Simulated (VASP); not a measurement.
Input of a VASP 6.6.1 run:

Contents of POSCAR:

```
Sc
1.0
    0.0000000000      2.2364425000      2.2705000000
    2.3045575000      0.0000000000      2.2705000000
    2.3045575000      2.2364425000      0.0000000000
Sc
1
Direct
    0.0000000000      0.0000000000      0.0000000000
```

Contents of INCAR.step1:

```
PREC     = Accurate       # precision mode
ENCUT    = 520            # plane-wave cutoff, eV
ISMEAR   = 0              # smearing method
SIGMA    = 0.15           # smearing width, eV
LREAL    = F              # projectors in reciprocal space
LASPH    = T              # aspherical terms in the spheres
NELM     = 80             # most SCF steps
NBANDS   = 12             # bands
GGA      = PE             # functional
ALGO     = Normal         # electronic algorithm
EDIFF    = 1E-4           # SCF threshold, eV
LWAVE    = T              # write WAVECAR
LCHARG   = F              # write CHGCAR
```

The input INCAR.step2:

```
PREC     = Accurate       # precision mode
ENCUT    = 520            # plane-wave cutoff, eV
EDIFF    = 1E-7           # SCF threshold, eV
ISMEAR   = 0              # smearing method
SIGMA    = 0.15           # smearing width, eV
LREAL    = F              # projectors in reciprocal space
LASPH    = T              # aspherical terms in the spheres
NELM     = 80             # most SCF steps
ALGO     = Normal         # electronic algorithm
ISIF     = 2              # what is computed and relaxed
LWAVE    = F              # write WAVECAR
LCHARG   = F              # write CHGCAR
METAGGA  = R2SCAN         # meta-GGA
LMIXTAU  = T            
NBANDS   = 12             # bands
ISTART   = 1
```

KPOINTS

```
regular mesh
0
Gamma
  18 18 18
```

Potentials or basis: VASP PAW PBE potentials, release 64 (Sc_sv).

Run with:

```console
$ cat potpaw_PBE.64/Sc_sv/POTCAR > POTCAR
$ cp INCAR.step1 INCAR
$ mpirun -np 1 vasp_std > vasp.out
$ cp INCAR.step2 INCAR
$ mpirun -np 1 vasp_std > vasp.out
```

Question: What does it give for the band gap on the k mesh?

Answer: Zero (an odd number of electrons rules out a gap without spin polarisation).

Question: Estimate the pressure.

Answer: 4.3 GPa.

Stress tensor (GPa, compression positive):
```
4.07 0.00 0.00
0.00 4.49 0.00
0.00 0.00 4.30
```

Caveat: the cell differs from its parent crystal (strain +0.0150 x Voigt [1, -1, 0, 0, 0, 0]); the cell stands under pressure; the PAW data sets were made with another functional, which shifts forces and pressure a little.

Run time: the r2SCAN single point behind this took 16 min (wall time) on one MPI rank of Intel Xeon 8259CL. The host was shared with other jobs, which can slow a run.
